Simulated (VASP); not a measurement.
A run of VASP 6.6.1:

The input INCAR:

```
SYSTEM = SrTiO3
PREC     = Accurate       ! precision mode
ENCUT    = 520            ! plane-wave cutoff, eV
EDIFF    = 1E-8           ! SCF threshold, eV
ISMEAR   = 0              ! smearing method
SIGMA    = 0.01           ! smearing width, eV
LREAL    = .False.        ! projectors in reciprocal space
LASPH    = .True.         ! aspherical terms in the spheres
NELM     = 100            ! most SCF steps
ALGO     = Normal         ! electronic algorithm
ISIF     = 2              ! what is computed and relaxed
LWAVE    = .False.        ! write WAVECAR
LCHARG   = .False.        ! write CHGCAR
GGA      = PE             ! functional
NBANDS   = 28             ! bands
IBRION   = 8              ! ionic algorithm
NSW      = 1              ! ionic steps
LEPSILON = .True.         ! dielectric tensor by DFPT
```

The input KPOINTS:

```
regular mesh
0
Gamma
  4 4 4
  0 0 0
```

POSCAR

```
SrTiO3
1.0
    3.9471414569      0.0000000000      0.0000000000
    0.0000000000      3.9471414569      0.0000000000
    0.0000000000      0.0000000000      3.9471414569
Sr Ti O
1 1 3
Direct
    0.0000000000      0.0000000000      0.0000000000
    0.5000000000      0.5000000000      0.5000000000
    0.5000000000      0.0000000000      0.5000000000
    0.5000000000      0.5000000000      0.0000000000
    0.0000000000      0.5000000000      0.5000000000
```

Potentials or basis: VASP PAW PBE potentials, release 64 (Sr_sv, Ti_sv, O).

The run is started by

```bash
$ cat potpaw_PBE.64/Sr_sv/POTCAR potpaw_PBE.64/Ti_sv/POTCAR potpaw_PBE.64/O/POTCAR > POTCAR
$ mpirun -np 1 vasp_std > vasp.out
```

Hardware: 1 thread of Intel Xeon 8259CL, with other jobs on the host.

Task: Estimate the wall time of this run.

Result: Run time: 36 min on 1 thread of Intel Xeon 8259CL, on a shared host, peak memory 0.3 GiB. Counts: scf iterations 413, k points 10.
